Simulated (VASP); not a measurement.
# Ba2AlO (P4/mmm) in VASP: a series of runs, part 2 of 2

VASP 6.6.1. Earlier steps stand in the parts before.

**4. Relaxation of cell and atoms, PBE**

File INCAR:

```
ALGO = Normal
EDIFF = 1E-7
EDIFFG = -0.04
ENCUT = 600
GGA = PE
GGA_COMPAT = False
IBRION = 2
ISIF = 3
ISMEAR = 0
LASPH = True
LCHARG = False
LREAL = False
LWAVE = False
NELM = 120
NELMIN = 4
NSW = 90
PREC = Accurate
SIGMA = 0.1
```

File KPOINTS:

```
k-points
0
Gamma
  6 6 2
```

File POSCAR:

```
Ba2AlO
1.0
    3.4332333200      0.0000000000      0.0000000000
    0.0000000000      3.4332333200      0.0000000000
    0.0000000000      0.0000000000      7.5295059300
Ba Al O
2 1 1
Direct
    0.0000000000      0.0000000000      0.7604988200
    0.0000000000      0.0000000000      0.2395011800
    0.5000000000      0.5000000000      0.0000000000
    0.5000000000      0.5000000000      0.5000000000
```

Potentials or basis: VASP PAW PBE potentials, release 64 (Ba_sv, Al, O).

Launch:

```
$ cat potpaw_PBE.64/Ba_sv/POTCAR potpaw_PBE.64/Al/POTCAR potpaw_PBE.64/O/POTCAR > POTCAR
$ mpirun -np 1 vasp_std > vasp.out
```

OUTCAR:

```text
EDIFF = 1E-7
   EDIFFG = -0.04
   ENCUT = 600
   GGA = PE
   IBRION = 2
   ISIF = 3
   ISMEAR = 0
   LASPH = True
   LREAL = False
   NELM = 120
   NELMIN = 4
   NSW = 90
   PREC = Accurate

 ion  position               nearest neighbor table
   1  0.000  0.000  0.760-   3 3.02   3 3.02   3 3.02   3 3.02   4 3.12   4 3.12   4 3.12   4 3.12
                             2 3.61   2 3.92
   2  0.000  0.000  0.240-   3 3.02   3 3.02   3 3.02   3 3.02   4 3.12   4 3.12   4 3.12   4 3.12
                             1 3.61   1 3.92
   3  0.500  0.500  0.000-   1 3.02   2 3.02   1 3.02   2 3.02   1 3.02   2 3.02   1 3.02   2 3.02

   4  0.500  0.500  0.500-   1 3.12   2 3.12   1 3.12   2 3.12   1 3.12   2 3.12   1 3.12   2 3.12

  LATTYP: Found a simple tetragonal cell.
 ALAT       =     3.4332333200
 C/A-ratio  =     2.1931238655

  Lattice vectors:

 A1 = (   3.4332333200,   0.0000000000,   0.0000000000)
 A2 = (   0.0000000000,   3.4332333200,   0.0000000000)
 A3 = (   0.0000000000,   0.0000000000,   7.5295059300)
[... 716 lines left out ...]

--------------------------------------- Ionic step       15  -------------------------------------------

 number of electron      28.9999997 magnetization

------------------------ aborting loop because EDIFF is reached ----------------------------------------
[... 71 lines left out ...]
--------------------------------------- Ionic step       17  -------------------------------------------

 number of electron      28.9999999 magnetization

 Free energy of the ion-electron system (eV)
  ---------------------------------------------------
  ext. energy  EPLUGINS =         0.00000000
  ---------------------------------------------------
  free energy    TOTEN  =       -16.20079026 eV

  energy without entropy =      -16.18867337  energy(sigma->0) =      -16.19473181

 E-fermi :   3.6737     XC(G=0):  -9.3080

 val. band max:        3.6180834218   @ k =   0.3333   0.1667   0.5000
 cond. band min:       3.7466371748   @ k =   0.0000   0.0000   0.0000
 fundamental gap:      0.1285537529
 Fermi energy:         3.6737221912

 k-point     1 :       0.0000    0.0000    0.0000
  band No.  band energies     occupation
      1     -24.9806      2.00000
      2     -24.7649      2.00000
      3     -13.6678      2.00000
      4     -10.3301      2.00000
      5      -9.4292      2.00000
      6      -9.2682      2.00000
[... 440 lines left out ...]
  FREE ENERGIE OF THE ION-ELECTRON SYSTEM (eV)
  ---------------------------------------------------
  free  energy   TOTEN  =       -16.2007902580 eV

  energy  without entropy=      -16.1886733675  energy(sigma->0) =      -16.19473181

 reached required accuracy - stopping structural energy minimisation
```

OSZICAR:

```text
N       E                     dE             d eps       ncg     rms          rms(c)
DAV:   1     0.203260349548E+03    0.20326E+03   -0.14634E+04   720   0.158E+03
DAV:   2    -0.253753005868E+01   -0.20580E+03   -0.20179E+03  1076   0.275E+02
DAV:   3    -0.150811911989E+02   -0.12544E+02   -0.12323E+02   916   0.722E+01
DAV:   4    -0.153827208612E+02   -0.30153E+00   -0.30023E+00  1036   0.955E+00
[... 212 lines left out ...]
DAV:   3    -0.162007896805E+02    0.18901E-05   -0.11388E-04   942   0.533E-02    0.124E-02
DAV:   4    -0.162007897987E+02   -0.11817E-06   -0.12754E-05   882   0.190E-02    0.702E-03
DAV:   5    -0.162007899138E+02   -0.11510E-06   -0.27833E-06   832   0.962E-03    0.287E-03
DAV:   6    -0.162007902525E+02   -0.33867E-06   -0.25800E-07   594   0.413E-03    0.683E-04
DAV:   7    -0.162007902580E+02   -0.55686E-08   -0.55867E-08   384   0.167E-03
  17 F= -.16200790E+02 E0= -.16194732E+02  d E =-.304721E-03
```

CONTCAR:

```text
Ba2AlO
   1.00000000000000
     3.4914647148748768    0.0000000000000000    0.0000000000000000
    -0.0000000000000000    3.4914647148748768   -0.0000000000000000
     0.0000000000000000    0.0000000000000000    8.7032042899766271
  Ba              Al              O
     2     1     1
Direct
     0.0000000000000000    0.0000000000000000    0.6885866937622801
     0.0000000000000000    0.0000000000000000    0.3114133062377201
     0.5000000000000000    0.5000000000000000    0.0000000000000000
     0.5000000000000000    0.5000000000000000    0.5000000000000000

  0.00000000E+00  0.00000000E+00  0.00000000E+00
  0.00000000E+00  0.00000000E+00  0.00000000E+00
  0.00000000E+00  0.00000000E+00  0.00000000E+00
  0.00000000E+00  0.00000000E+00  0.00000000E+00
```

Run time: 7.6 min. Hardware: 1 thread of Intel Xeon 6975P-C, shared host; peak memory 0.25 GiB.

What came out:

```
Free energy                            : -16.2008 eV
Relaxed volume                         : 26.52 Å³/atom
Relaxed cell                           : a = 3.491 Å, b = 3.491 Å, c = 8.703 Å, α = 90.00°, β = 90.00°, γ = 90.00°
Space group after relaxing (to 0.05 Å) : P4/mmm (No. 123)
Energy gained by relaxing              : 758.9 meV/atom
Ionic steps                            : 17
Pressure after relaxing                : 0.0 GPa
Largest force after relaxing           : 0.009 eV/Å
```

Forces in eV/Å, atoms in the order of the input:
```
Ba   0.000  0.000  0.009
Ba   0.000  0.000 -0.009
Al   0.000  0.000  0.000
O    0.000  0.000  0.000
```

Step by step:
```
step  energy change (eV)  largest force (eV/Å)  pressure (GPa)  volume (Å³)
   1              0.0000                4.3953           14.48        88.75
   2             -2.1817                1.5533           -1.59       116.96
   3             -2.1995                1.3337           -2.42       119.90
   4             -2.4758                1.0275           -1.69       114.51
   5             -2.6942                0.7211            2.17       102.60
   6             -2.7195                0.2083            0.27       106.81
   7             -2.7289                0.0339            0.76       105.51
   8             -2.9322                0.0661            1.27       103.88
   9             -2.7474                0.5880            3.50        98.77
  10             -3.0088                0.2519            1.77       102.39
  11             -3.0088                0.2650            1.85       102.14
  12             -3.0188                0.0958           -1.17       108.76
  13             -3.0341                0.0471            0.06       105.78
  14             -3.0341                0.0509            0.09       105.70
  15             -3.0353                0.0537            0.01       106.00
  16             -3.0355                0.0547           -0.03       106.11
  17             -3.0358                0.0092           -0.03       106.09
```

Final structure:
```cif
data_structure
_symmetry_space_group_name_H-M 'P 1'
_symmetry_Int_Tables_number 1
_cell_length_a 3.4915
_cell_length_b 3.4915
_cell_length_c 8.7032
_cell_angle_alpha 90.000
_cell_angle_beta 90.000
_cell_angle_gamma 90.000
_cell_volume 106.09
loop_
_atom_site_label
_atom_site_type_symbol
_atom_site_fract_x
_atom_site_fract_y
_atom_site_fract_z
_atom_site_occupancy
Ba1 Ba 0.00000 0.00000 0.68859 1
Ba2 Ba 0.00000 0.00000 0.31141 1
Al1 Al 0.50000 0.50000 0.00000 1
O1 O 0.50000 0.50000 0.50000 1
```

Levels at points of the mesh, in eV from the Fermi level:
| k point | band 11 | band 12 | band 13 | band 14 | band 15 | band 16 | band 17 | band 18 |
| --- | --- | --- | --- | --- | --- | --- | --- | --- |
| (0.00, 0.00, 0.00) | -3.53 | -2.36 | -2.36 | -0.30 | 0.07 | 0.16 | 0.70 | 3.11 |
| (0.50, 0.00, 0.00) | -3.42 | -2.61 | -2.50 | -1.41 | -0.08 | 1.19 | 1.46 | 2.16 |
| (0.50, 0.50, 0.00) | -3.63 | -3.63 | -2.14 | -0.12 | -0.12 | 0.71 | 1.59 | 1.68 |
| (0.00, 0.00, 0.50) | -3.26 | -2.36 | -2.36 | -1.20 | 0.12 | 0.64 | 0.85 | 1.89 |
| (0.50, 0.00, 0.50) | -3.33 | -2.53 | -2.50 | -1.38 | -0.64 | 1.49 | 1.50 | 2.57 |
| (0.50, 0.50, 0.50) | -3.58 | -3.58 | -1.52 | -0.67 | -0.35 | -0.35 | 2.51 | 2.51 |

Caveat: the k points lie up to 0.36 Å⁻¹ apart in the final cell; the volume moved by over 15 % at a fixed basis, so the end points are rough; spin-orbit coupling is left out, which moves the levels of the heavy elements; an odd number of electrons without spin polarisation forces a metal; a magnetic or distorted state may lie lower.

**5. Single point, PBE, collinear spin, ferromagnetic start**

File INCAR:

```
  PREC = Accurate
  ENCUT = 600
  EDIFF = 1E-6
  ISMEAR = 0
  SIGMA = 0.1
  LREAL = F
  LASPH = T
  NELM = 200
  ALGO = Normal
  ISIF = 2
  LWAVE = F
  LCHARG = F
  ISPIN = 2
  MAGMOM = 0 0 0 1
  LORBIT = 11
  GGA = PE
  NBANDS = 26
  GGA_COMPAT = F
```

File KPOINTS:

```
regular mesh
0
Gamma
  6 6 2
```

POSCAR is that of step 4.

Launch:

```
$ cat potpaw_PBE.64/Ba_sv/POTCAR potpaw_PBE.64/Al/POTCAR potpaw_PBE.64/O/POTCAR > POTCAR
$ mpirun -np 1 vasp_std > vasp.out
```

Wall time 1.7 min (1 thread of Intel Xeon 6975P-C, shared host); peak memory 0.29 GiB.

Results (log left out):

```
Free energy                                           : -13.1650 eV
Pressure                                              : 14.5 GPa
Largest force                                         : 4.395 eV/Å
Net moment                                            : 0.00 μB per cell
Valence electrons inside the program's atomic spheres : Ba 8.17; Al 0.92; O 4.82
```

Forces on the atoms (eV/Å):
```
Ba   0.000  0.000 -4.395
Ba   0.000  0.000  4.395
Al   0.000  0.000  0.000
O    0.000  0.000  0.000
```

Stress tensor (GPa, compression positive):
```
17.51  0.00  0.00
 0.00 17.51  0.00
 0.00  0.00  8.37
```

Levels at points of the mesh, in eV from the Fermi level:
Spin up:
```csv
k point,band 10,band 11,band 12,band 13,band 14,band 15,band 16,band 17,band 18,band 19
"(0.00, 0.00, 0.00)",-5.04,-2.77,-0.80,-0.80,-0.23,-0.07,0.17,0.87,2.65,2.65
"(0.50, 0.00, 0.00)",-4.44,-2.61,-1.64,-0.73,-0.58,0.94,1.26,1.42,2.52,3.75
"(0.50, 0.50, 0.00)",-4.37,-3.17,-2.80,-2.80,-0.68,-0.68,0.04,1.87,3.19,3.19
"(0.00, 0.00, 0.50)",-5.16,-1.61,-1.43,-0.75,-0.75,-0.14,0.72,1.02,2.57,2.57
"(0.50, 0.00, 0.50)",-4.50,-1.94,-1.48,-1.35,-0.72,0.62,1.51,1.94,2.32,4.15
"(0.50, 0.50, 0.50)",-4.66,-2.05,-2.05,-2.00,-1.80,-1.80,-1.35,3.10,3.80,3.80
```
Spin down:
| k point | band 12 | band 13 | band 14 | band 15 | band 16 | band 17 |
| --- | --- | --- | --- | --- | --- | --- |
| (0.00, 0.00, 0.00) | -0.80 | -0.80 | -0.23 | -0.07 | 0.17 | 0.87 |
| (0.50, 0.00, 0.00) | -1.64 | -0.73 | -0.58 | 0.94 | 1.26 | 1.42 |
| (0.50, 0.50, 0.00) | -2.80 | -2.80 | -0.68 | -0.68 | 0.04 | 1.87 |
| (0.00, 0.00, 0.50) | -1.43 | -0.75 | -0.75 | -0.14 | 0.72 | 1.02 |
| (0.50, 0.00, 0.50) | -1.48 | -1.35 | -0.72 | 0.62 | 1.51 | 1.94 |
| (0.50, 0.50, 0.50) | -2.05 | -2.00 | -1.80 | -1.80 | -1.35 | 3.10 |

Caveat: the k points lie up to 0.42 Å⁻¹ apart; spin-orbit coupling is left out, which moves the levels of the heavy elements; forces of over 1 eV/Å act on the atoms, so gaps and moduli don't describe the material at rest.

**6. Summary**

| task | spin | cell | gap on the mesh (eV) | pressure (GPa) | largest force (eV/Å) |
| --- | --- | --- | --- | --- | --- |
| single point | off | a = 3.433, b = 3.433, c = 7.530 Å, 4 atoms | none | 14.5 | 4.39 |
| single point | off | a = 3.450, b = 3.450, c = 8.660 Å, 4 atoms | none | 1.3 | 0.13 |
| relaxation of cell and atoms | off | relaxed from a = 3.433, b = 3.433, c = 7.530 Å, 4 atoms | none | 0.0 | 0.01 |
| single point | collinear, ferromagnetic start | a = 3.433, b = 3.433, c = 7.530 Å, 4 atoms | none | 14.5 | 4.39 |

Alike in all rows: level PBE; potentials or basis VASP PAW PBE potentials, release 64 (Ba_sv, Al, O); k mesh 6 × 6 × 2; cutoff (eV) 600; smearing gaussian 0.1 eV.

Caveats: all runs use coarse meshes; spin-orbit coupling is left out, which moves the levels of the heavy elements; an odd number of electrons without spin polarisation forces a metal (some runs); a magnetic or distorted state may lie lower (some runs); the volume moved by over 15 % at a fixed basis, so the end points are rough (some runs); forces of over 1 eV/Å act on the atoms, so gaps and moduli don't describe the material at rest (some runs).

Absolute energies hang on the potentials; compare differences alone.
